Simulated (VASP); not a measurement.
# Mn2S3: single point with PBE

Mn2S3:

```
Mn S
1.0
     7.07818    0.00000    0.00000
    -3.53909    6.12988    0.00000
     0.00000    0.00000    2.89399
Mn S
2 3
Direct
  0.33333 0.66667 0.50000
  0.66667 0.33333 0.50000
  0.50000 0.00000 0.50000
  0.00000 0.50000 0.50000
  0.50000 0.50000 0.50000
```

The cell was generated, and may not be a known phase.

| Quantity | Value |
| --- | --- |
| Program | VASP 6.6.1 |
| Task | single point |
| Functional | PBE |
| Potentials or basis | VASP PAW PBE potentials, release 64 (Mn_pv, S) |
| Cutoff | 500 eV |
| k mesh | 3 × 3 × 3 |
| Occupations | gaussian, width 0.15 eV |
| Spin | collinear spin, ferromagnetic start |
| Starting moments | [4.0, 4.0, 0.0, 0.0, 0.0] μB |

```yaml
Pressure: -0.2 GPa
Band_gap_on_the_k_mesh: zero (filled and empty bands overlap)
Net_moment: 0.00 μB per cell
Valence_electrons_inside_the_program's_atomic_spheres: Mn 12.02; S 3.68
```

Levels at points of the mesh, in eV from the Fermi level:
Spin up:
```
           k point  band 18  band 19  band 20  band 21  band 22  band 23  band 24  band 25  band 26  band 27
(0.00, 0.00, 0.00)    -1.25    -1.25    -1.22    -1.22    -0.14    -0.14     0.61     2.65     2.65     2.68
```
Spin down:
```tsv
k point	band 20	band 21	band 22	band 23	band 24	band 25
(0.00, 0.00, 0.00)	-1.22	-1.22	-0.14	-0.14	0.61	2.65
```

Run time: 97 s on 1 thread of Intel(R) Xeon(R) Processor (Emerald Rapids), on a shared host, peak memory 0.3 GiB.

Caveat: the k points lie up to 0.72 Å⁻¹ apart, too coarse for converged energies and pressures of a metal; the moments typed at the start vanished in this run; semilocal functionals often make such compounds metallic where correlation or magnetic order opens a gap, which also shifts bond lengths. With open d or f shells a metallic result of PBE can be an artefact of self-interaction; +U or a hybrid may open a gap.
